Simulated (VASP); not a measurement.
Set up this calculation in VASP 6.6.1, as the native input.

* Task: single point
* Functional: revPBE
* Potentials or basis: VASP PAW PBE potentials, release 64 (Hf_pv, Se, S)
* Cutoff: 500 eV
* k mesh: 10 × 10 × 10
* Occupations: gaussian, width 0.1 eV
* Spin: no spin polarisation
* Dipole correction: no
* Further INCAR settings: ALGO = Normal; EDIFF = 1e-06; NBANDS = 29

The structure of HfSeS4 lies in POSCAR:

```
HfSeS4
1.0
    0.0000000000      3.7118212610      3.7118212610
    3.7118212610      0.0000000000      3.7118212610
    3.7118212610      3.7118212610      0.0000000000
Hf Se S
1 1 4
Direct
    0.2500000000      0.2500000000      0.2500000000
    0.0000000000      0.0000000000      0.0000000000
    0.6223813368      0.6223813368      0.1328559897
    0.6223813368      0.1328559897      0.6223813368
    0.1328559897      0.6223813368      0.6223813368
    0.6223813368      0.6223813368      0.6223813368
```

The input as run:

INCAR

```
PREC = Accurate
ENCUT = 500
EDIFF = 1E-6
ISMEAR = 0
SIGMA = 0.1
LREAL = False
LASPH = True
NELM = 120
ALGO = Normal
ISIF = 2
LWAVE = False
LCHARG = False
GGA = RE
NBANDS = 29
GGA_COMPAT = False
```

KPOINTS

```
Automatic mesh
0
Gamma
  10 10 10
```

Potentials or basis: VASP PAW PBE potentials, release 64 (Hf_pv, Se, S).

Run with:

```bash
$ cat potpaw_PBE.64/Hf_pv/POTCAR potpaw_PBE.64/Se/POTCAR potpaw_PBE.64/S/POTCAR > POTCAR
$ mpirun -np 1 vasp_std > vasp.out
```

It gave:

* Pressure: 1.0 GPa
* Largest force: 0.012 eV/Å
* Band gap on the k mesh: zero (bands 20 and 21 overlap by 1.94 eV)

Caveat: the PAW data sets were made with another functional, which shifts forces and pressure a little; spin-orbit coupling is left out, which moves the levels of the heavy elements.

Wall time 3 min on 1 thread of Intel Xeon 8481C (shared host), peak memory 0.32 GiB.
